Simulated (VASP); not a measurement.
An input for VASP 6.6.1 (Fe):

Contents of INCAR:

```
ALGO = Normal
EDIFF = 1E-6
ENCUT = 520
GGA = PE
ISIF = 2
ISMEAR = -1
ISPIN = 2
IVDW = 12
LASPH = True
LCHARG = False
LMAXMIX = 4
LORBIT = 11
LREAL = False
LWAVE = False
MAGMOM = 3
NBANDS = 14
NELM = 150
PREC = Accurate
SIGMA = 0.05
```

KPOINTS

```
k-points
0
Gamma
  13 13 13
```

File POSCAR:

```
Fe
1.0
    0.0000000000      1.9824724831      1.9824908624
    1.4018621762      0.0000000000      1.9824908624
    1.4018621762      1.9824724831      0.0000000000
Fe
1
Direct
    0.0000000000      0.0000000000      0.0000000000
```

Potentials or basis: VASP PAW PBE potentials, release 64 (Fe).

Run with:

```console
$ cat potpaw_PBE.64/Fe/POTCAR > POTCAR
$ mpirun -np 1 vasp_std > vasp.out
```

**Question.** Does this run start?

**Answer.** The run stopped without a result. It printed:

OUTCAR:

```text
EDIFF = 1E-6
   ENCUT = 520
   GGA = PE
   ISIF = 2
   ISMEAR = -1
   ISPIN = 2
   IVDW = 12
   LASPH = True
   LORBIT = 11
   LREAL = False
[... 116 lines left out ...]
|     E        R     R  R     R  O     O  R     R     ###     ###     ###     |
|     EEEEE    RRRRRR   RRRRRR   O     O  RRRRRR       #       #       #      |
|     E        R   R    R   R    O     O  R   R                               |
|     E        R    R   R    R   O     O  R    R      ###     ###     ###     |
|     EEEEEEE  R     R  R     R  OOOOOOO  R     R     ###     ###     ###     |
|                                                                             |
|     IBZKPT: not all point group operations associated with the symmetry     |
|     operators of the crystalline lattice are members of the point group     |
|     of the reciprocal lattice.                                              |
|                                                                             |
|       ---->  I REFUSE TO CONTINUE WITH THIS SICK JOB ... BYE!!! <----       |
|                                                                             |
 -----------------------------------------------------------------------------
```

On the terminal:

```text
POSCAR found type information on POSCAR Fe
 POSCAR found :  1 types and       1 ions
[... 43 lines left out ...]

1
```

Cost: the PBE+D3(BJ) single point behind this lasted 2.1 s of wall time on one MPI rank of virtual AMD Turin. The host was shared with other jobs.
